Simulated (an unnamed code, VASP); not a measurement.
One calculation of SnO2, two programs

The input POSCAR:

```
SnO2
1.0
    3.0294863712      0.0000000000      0.0000000000
   -1.5147431856      2.6236121579      0.0000000000
    0.0000000000      0.0000000000     28.5336526072
Sn O
1 2
Direct
    0.0000000000      0.0000000000      0.3154170314
    0.3333333333      0.6666666667      0.3528020533
    0.6666666667      0.3333333333      0.2780320095
```

INCAR.step1

```
SYSTEM = SnO2
  ALGO = Normal
  DIPOL = 0.5 0.5 0.315
  EDIFF = 1E-5
  ENCUT = 520
  GGA = PE
  IDIPOL = 3
  ISIF = 2
  ISMEAR = 0
  LASPH = .TRUE.
  LDIPOL = .TRUE.
  LREAL = .FALSE.
  LWAVE = .TRUE.
  NBANDS = 20
  NELM = 80
  PREC = Accurate
  SIGMA = 0.01
```

INCAR.step2

```
SYSTEM = SnO2
  ALGO = Normal
  DIPOL = 0.5 0.5 0.315
  EDIFF = 1E-7
  ENCUT = 520
  GGA = PE
  HFSCREEN = 0.2079
  IDIPOL = 3
  ISIF = 2
  ISMEAR = 0
  ISTART = 1
  LASPH = .TRUE.
  LCHARG = .TRUE.
  LDIPOL = .TRUE.
  LELF = .TRUE.
  LHFCALC = .TRUE.
  LREAL = .FALSE.
  LVACPOTAV = .TRUE.
  LVHAR = .TRUE.
  LWAVE = .FALSE.
  NBANDS = 20
  NELM = 80
  PREC = Accurate
  PRECFOCK = Normal
  SIGMA = 0.01
```

Contents of KPOINTS:

```
k-points
0
G
  6 6 1
  0 0 0
```

Input for the unnamed code:

```yaml
crystal:
  lattice:
    - [3.0294863712, 0.0, 0.0]
    - [-1.5147431856, 2.6236121579, 0.0]
    - [0.0, 0.0, 28.5336526072]
  atoms:
    - { symbol: Sn, position: [0.0, 0.0, 0.3154170314] }
    - { symbol: O, position: [0.3333333333, 0.6666666667, 0.3528020533] }
    - { symbol: O, position: [0.6666666667, 0.3333333333, 0.2780320095] }
  periodic: [true, true, false]
kpoints:
  mp_grid: { grid: [6, 6, 1] }
  band_path:
    path:
      - [0.0, 0.0, 0.0]
      - [0.5, 0.0, 0.0]
      - [0.3333333333, 0.3333333333, 0.0]
      - [0.05, 0.0, 0.0]
      - [0.239583, 0.239583, 0.0]
    npoints: 1
hamiltonian:
  xc: hse06
scf:
  occupations: { method: fixed }
  n_extra_bands: 4
output:
  forces: true
  stress: true
  eigenvalues: true
```

Change from the starting cell: hydrostatic strain -5.0%.

Alike in both runs: task single point; functional HSE06; k mesh 6 × 6 × 1; no spin polarisation.

|  | VASP | unnamed code |
| --- | --- | --- |
| version | VASP 6.6.1 | unnamed code |
| potentials or method | VASP PAW PBE potentials, release 64 (Sn_d, O) | plane waves, PAW |
| plane-wave cutoff (eV) | 520 | 420 |
| occupations | gaussian, width 0.01 eV | fixed |
| valence electrons in the cell | 26 | 26 |

|  | VASP | unnamed code | unnamed code less VASP |
| --- | --- | --- | --- |
| gap on the k mesh at the Fermi level (eV) | 5.40 | 5.43 | +0.031 |
| rms of the force components (eV/Å) | 0.079 | 0.113 | +0.0338 |

Atom by atom the forces differ by 0.034 eV/Å (rms over components). The unnamed code's warnings: stress exchange threshold loose, stress scf threshold loose.

Run times:

- unnamed code: 31 s of wall time on 4 threads of an AMD EPYC 9R45 (Zen 5), started by `dft run input.yaml --threads 4 --pin off --max-ram 5529MiB --backend cpu --events-out ev --progress --plain --runs-dir out`.

Each time is that of a single run on a shared host, so it is rough. A time includes anything else that the run computed. The unnamed code was a development build.
